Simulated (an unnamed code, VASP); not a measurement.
**GaSb: VASP beside the unnamed code**

Contents of INCAR:

```
SYSTEM = GaSb
ALGO = Normal ; DIPOL = 0.5 0.5 0.382
EDIFF = 1E-6 ; ENCUT = 400
GGA = PE ; GGA_COMPAT = .FALSE.
IDIPOL = 3 ; ISIF = 2
ISMEAR = 0 ; IVDW = 12
LASPH = .TRUE. ; LCHARG = .FALSE.
LDIPOL = .TRUE. ; LREAL = .FALSE.
LWAVE = .FALSE. ; NBANDS = 26
NELM = 120 ; NELMDL = -8
PREC = Accurate ; SIGMA = 0.05
```

File KPOINTS:

```
k-points
0
G
  6 6 1
  0 0 0
```

POSCAR

```
GaSb
1.0
    4.3491655765      0.0000000000      0.0000000000
   -2.1745827882      3.7664878745      0.0000000000
    0.0000000000      0.0000000000     18.9102903910
Ga Sb
2 2
Direct
    0.3333333333      0.6666666667      0.2752546411
    0.5000000000      1.0000000000      0.5251262771
    0.6666666667      0.3333333333      0.2379656741
    0.8333333333      0.6666666667      0.4878373100
```

Input for the unnamed code:

```yaml
crystal:
  lattice:
    - [4.3491655765, 0.0, 0.0]
    - [-2.1745827882, 3.7664878745, 0.0]
    - [0.0, 0.0, 18.910290391]
  atoms:
    - { symbol: Ga, position: [0.3333333333, 0.6666666667, 0.2752546411] }
    - { symbol: Sb, position: [0.6666666667, 0.3333333333, 0.2379656741] }
    - { symbol: Ga, position: [0.5, 1.0, 0.5251262771] }
    - { symbol: Sb, position: [0.8333333333, 0.6666666667, 0.48783731] }
basis:
  ecutwfc: 420
kpoints:
  mp_grid: { grid: [6, 6, 1] }
hamiltonian:
  xc: pbe
  pseudopotentials: { kind: paw, paw: { folder: soft_1 } }
  dispersion: d3bj
scf:
  occupations: { method: gaussian, width: 0.05 }
output:
  forces: true
  eigenvalues: true
efield:
  axis: 3
  dipole_correction: true
  ramp_width: 0.04
```

Alike in both runs: task single point; functional PBE; dispersion D3(BJ); k mesh 6 × 6 × 1; occupations gaussian, width 0.05 eV; no spin polarisation.

|  | VASP | unnamed code |
| --- | --- | --- |
| version | VASP 6.6.1 | unnamed code |
| potentials or method | VASP PAW PBE potentials, release 64 (Ga_d, Sb), cutoff 400 eV | scalar-relativistic, plane waves, PAW |
| valence electrons in the cell | 36 | 56 |

The unnamed code gave:

| Quantity | Value |
| --- | --- |
| gap on the k mesh at the Fermi level (eV) | 0.48 |
| least direct gap on the mesh (eV) | 0.49 |
| rms of the force components (eV/Å) | 0.046 |

Question: What did VASP give for the same quantities?

Answer: gap on the k mesh at the Fermi level (eV): 0.45; least direct gap on the mesh (eV): 0.48; rms of the force components (eV/Å): 0.052.

VASP's potentials hold 36 valence electrons a cell and the unnamed code's 56, so a difference there can come from the potentials and not from the codes.

Neither program's run includes spin-orbit coupling.

Run times:

- unnamed code: 14 s of wall time on 1 thread of an Arm Neoverse V2, started by `dft run input.yaml --threads 1 --pin off --max-ram 3072MiB --backend cpu --events-out ev --progress --plain --runs-dir out`.

Each run was timed once on a host shared with other jobs, which can slow it. A time includes anything else that the run computed. The unnamed code was a development build. These times show the scale of the cost.
